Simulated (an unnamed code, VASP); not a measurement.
One calculation of GaMo, two programs

Contents of INCAR:

```
PREC = Accurate
ENCUT = 600
EDIFF = 1E-7
ISMEAR = 0
SIGMA = 0.2
LREAL = F
LASPH = T
NELM = 60
ALGO = Fast
ISIF = 3
LWAVE = F
LCHARG = F
GGA = PE
IBRION = 2
NSW = 36
EDIFFG = -0.08
```

The input KPOINTS:

```
regular mesh
0
Gamma
  3 3 3
```

POSCAR

```
GaMo
1.0
    5.4578159700      0.0000000000      0.0000000000
    0.0000000000      5.4578159700      0.0000000000
    0.0000000000      0.0000000000      5.4578159700
Ga Mo
4 4
Direct
    0.7296133400      0.7296133400      0.7296133400
    0.2703866600      0.2703866600      0.7296133400
    0.2703866600      0.7296133400      0.2703866600
    0.7296133400      0.2703866600      0.2703866600
    0.0000000000      0.0000000000      0.0000000000
    0.5000000000      0.0000000000      0.0000000000
    0.0000000000      0.5000000000      0.0000000000
    0.0000000000      0.0000000000      0.5000000000
```

Input for the unnamed code:

```yaml
crystal:
  lattice:
    - [5.45781597, 0.0, 0.0]
    - [0.0, 5.45781597, 0.0]
    - [0.0, 0.0, 5.45781597]
  atoms:
    - { symbol: Ga, position: [0.72961334, 0.72961334, 0.72961334] }
    - { symbol: Ga, position: [0.27038666, 0.27038666, 0.72961334] }
    - { symbol: Ga, position: [0.27038666, 0.72961334, 0.27038666] }
    - { symbol: Ga, position: [0.72961334, 0.27038666, 0.27038666] }
    - { symbol: Mo, position: [0.0, 0.0, 0.0] }
    - { symbol: Mo, position: [0.5, 0.0, 0.0] }
    - { symbol: Mo, position: [0.0, 0.5, 0.0] }
    - { symbol: Mo, position: [0.0, 0.0, 0.5] }
basis:
  ecutwfc: 420
kpoints:
  mp_grid: { grid: [3, 3, 3] }
hamiltonian:
  xc: pbe
scf:
  occupations: { method: gaussian, width: 0.2 }
  lower_state_search: "off"
output:
  forces: true
  stress: true
  eigenvalues: true
relax:
  adjacent_minimum: "off"
  f_tol: 0.08
  max_steps: 16
  cell: { stress_tol: 0.8 }
```

Alike in both runs: task relaxation of cell and atoms; functional PBE; k mesh 3 × 3 × 3; occupations gaussian, width 0.2 eV; no spin polarisation.

|  | VASP | unnamed code |
| --- | --- | --- |
| version | VASP 6.6.1 | unnamed code |
| potentials or method | VASP PAW PBE potentials, release 64 (Ga_d, Mo_sv) | scalar-relativistic, plane waves, PAW |
| plane-wave cutoff (eV) | 600 | 420 |
| valence electrons in the cell | 108 | 108 |

```csv
,VASP,unnamed code,unnamed code less VASP
"gap on the k mesh at the Fermi level, each at its own relaxed structure (eV)",none,none,-
relaxed volume (Å³/atom),18.35,18.28,-0.078
relaxed length of the cell vector where the two differ most in proportion (Å),5.276,5.268,-0.0074
```

A gap of «none» marks a metal or a gap that the smearing closes.

The k mesh is coarse, so the values compare programs but aren't converged.

How long it took:

|  | unnamed code | VASP |
| --- | --- | --- |
| wall time | 48 s | not given |
| run on | 1 thread | 1 core |
| processor | Intel Xeon at 2.5 GHz (Skylake/Cascade Lake) | Intel Xeon Platinum 8259CL (Skylake/Cascade Lake) |
| launch command | `dft run input.yaml --threads 1 --pin off --max-ram 2560MiB --backend cpu --events-out ev --progress --plain --runs-dir out` | `mpirun -np 1 vasp_std > vasp.out` |

Each run was timed once on a host shared with other jobs, which can slow it. The unnamed code's time covers its whole relaxation, of 6 steps. The unnamed code was a development build. These times show the scale of the cost.
